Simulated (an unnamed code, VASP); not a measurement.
**Two plane-wave programs on Sr3Pt**

Contents of INCAR:

```
SYSTEM = Sr3Pt
ALGO = Normal
EDIFF = 1E-7
EDIFFG = -0.04
ENCUT = 600
GGA = PE
IBRION = 2
ISIF = 3
ISMEAR = 0
LASPH = .TRUE.
LCHARG = .FALSE.
LREAL = .FALSE.
LWAVE = .FALSE.
NELM = 60
NSW = 90
PREC = Accurate
SIGMA = 0.1
```

KPOINTS

```
k-points
0
G
  6 6 6
  0 0 0
```

Contents of POSCAR:

```
Sr3Pt
1.0
   -2.3329128464      2.3329128464      5.2111819427
    2.3329128464     -2.3329128464      5.2111819427
    2.3329128464      2.3329128464     -5.2111819427
Sr Pt
3 1
Direct
    0.5000000000      0.5000000000      0.0000000000
    0.2500000000      0.7500000000      0.5000000000
    0.7500000000      0.2500000000      0.5000000000
    0.0000000000      0.0000000000      0.0000000000
```

Input for the unnamed code:

```yaml
crystal:
  lattice:
    - [-2.3329128464, 2.3329128464, 5.2111819427]
    - [2.3329128464, -2.3329128464, 5.2111819427]
    - [2.3329128464, 2.3329128464, -5.2111819427]
  atoms:
    - { symbol: Sr, position: [0.5, 0.5, 0.0] }
    - { symbol: Sr, position: [0.25, 0.75, 0.5] }
    - { symbol: Sr, position: [0.75, 0.25, 0.5] }
    - { symbol: Pt, position: [0.0, 0.0, 0.0] }
basis:
  ecutwfc: 420
kpoints:
  mp_grid: { grid: [6, 6, 6] }
hamiltonian:
  xc: pbe
scf:
  occupations: { method: gaussian, width: 0.1 }
  lower_state_search: "off"
output:
  forces: true
  stress: true
  eigenvalues: true
relax:
  adjacent_minimum: "off"
  f_tol: 0.04
  max_steps: 70
  cell: { stress_tol: 0.4 }
```

Alike in both runs: task relaxation of cell and atoms; functional PBE; k mesh 6 × 6 × 6; occupations gaussian, width 0.1 eV; no spin polarisation.

|  | VASP | unnamed code |
| --- | --- | --- |
| version | VASP 6.6.1 | unnamed code |
| potentials or method | VASP PAW PBE potentials, release 64 (Sr_sv, Pt), cutoff 600 eV | scalar-relativistic, plane waves, PAW |
| valence electrons in the cell | 40 | 48 |

The unnamed code gave:

```
gap on the k mesh at the Fermi level, each at its own relaxed structure (eV) : none
relaxed volume (Å³/atom)                                                     : 33.95
relaxed cell length with the largest relative difference (Å)                 : 6.551
```

Problem. Which values does VASP return?

Solution. gap on the k mesh at the Fermi level, each at its own relaxed structure (eV): none; relaxed volume (Å³/atom): 34.62; relaxed cell length with the largest relative difference (Å): 6.604.

A gap of «none» marks a metal or a gap that the smearing closes. VASP's potentials hold 40 valence electrons a cell and the unnamed code's 48, so a difference there can come from the potentials and not from the codes.

Neither program's run includes spin-orbit coupling. Noted on VASP's run: the volume moved by over 15 %.

Time and hardware:

- unnamed code: 27 s of wall time on 1 thread of an Arm Neoverse V1, started by `dft run input.yaml --threads 1 --pin off --max-ram 2560MiB --backend cpu --events-out ev --progress --plain --runs-dir out`.

Each time is that of a single run on a host shared with other jobs, which can slow it. The unnamed code's time covers its whole relaxation, of 4 steps. The unnamed code was a development build.
